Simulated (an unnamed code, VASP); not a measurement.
**One calculation of MgI2, two programs**

Contents of INCAR:

```
SYSTEM = MgI2
  PREC = Accurate
  ENCUT = 520
  EDIFF = 1E-6
  ISMEAR = -1
  SIGMA = 0.05
  LREAL = .FALSE.
  LASPH = .TRUE.
  NELM = 60
  ALGO = Normal
  ISIF = 2
  LWAVE = .FALSE.
  LCHARG = .TRUE.
  LELF = .TRUE.
  LVHAR = .TRUE.
  NBANDS = 15
```

Contents of KPOINTS:

```
regular mesh
0
G
  8 8 4
  0 0 0
```

File POSCAR:

```
MgI2
1.0
    4.1122139279      0.0000000000      0.0000000000
   -2.0561069639      3.5612817274      0.0000000000
    0.0000000000      0.0000000000      6.8338241120
I Mg
2 1
Direct
    0.6666666667      0.3333333333      0.7500000000
    0.3333333333      0.6666666667      0.2500000000
    0.0000000000      0.0000000000      0.0000000000
```

Contents of input.yaml:

```yaml
crystal:
  lattice:
    - [4.1122139279, 0.0, 0.0]
    - [-2.0561069639, 3.5612817274, 0.0]
    - [0.0, 0.0, 6.833824112]
  atoms:
    - { symbol: I, position: [0.6666666667, 0.3333333333, 0.75] }
    - { symbol: I, position: [0.3333333333, 0.6666666667, 0.25] }
    - { symbol: Mg, position: [0.0, 0.0, 0.0] }
hamiltonian:
  xc: lda
  pseudopotentials: { kind: paw }
kpoints:
  mp_grid: { grid: [8, 8, 4] }
scf:
  occupations: { method: fermi_dirac, width: 0.05 }
output:
  forces: true
  stress: true
  eigenvalues: true
  write_density: true
  write_potential: true
  elf: true
  volumetric_format: npy
```

Alike in both runs: task single point; functional LDA; k mesh 8 × 8 × 4; occupations fermi-dirac, width 0.05 eV; no spin polarisation.

|  | VASP | unnamed code |
| --- | --- | --- |
| version | VASP 6.6.1 | unnamed code |
| potentials or method | VASP PAW LDA potentials, release 64 (I, Mg) | unnamed-code PAW |
| plane-wave cutoff (eV) | 520 | 420 |
| valence electrons in the cell | 16 | 44 |

```csv
,VASP,unnamed code,unnamed code less VASP
gap on the k mesh at the Fermi level (eV),3.34,3.35,+0.013
least direct gap on the mesh (eV),3.46,3.45,-0.011
pressure (GPa),-1.6,-1.5,+0.11
"traceless stress, the component that is largest in VASP (GPa)",-0.38,-0.39,-0.016
rms of the force components (eV/Å),0.143,0.138,-0.0056
```

LDA's correlation is that of Perdew and Zunger in VASP and of Perdew and Wang (1992) in the unnamed code. Atom by atom the forces differ by 0.006 eV/Å (rms over components). VASP's potentials hold 16 valence electrons a cell and the unnamed code's 44, so a difference there can come from the potentials and not from the codes.

Neither program's run includes spin-orbit coupling.

Time and hardware:

|  | VASP | unnamed code |
| --- | --- | --- |
| wall time | not given | 14 s |
| run on | 1 core | 2 threads |
| processor | Intel Xeon Platinum 8259CL (Skylake/Cascade Lake) | Intel Xeon at 2.5 GHz (Skylake/Cascade Lake) |
| launch command | `mpirun -np 1 vasp_std > vasp.out` | `dft run input.yaml --threads 2 --pin off --max-ram 5632MiB --backend cpu --events-out ev --progress --plain --runs-dir out` |

Each time is that of a single run on a shared host, so it is rough. A time includes anything else that the run computed. The unnamed code was a development build. These times show the scale of the cost.
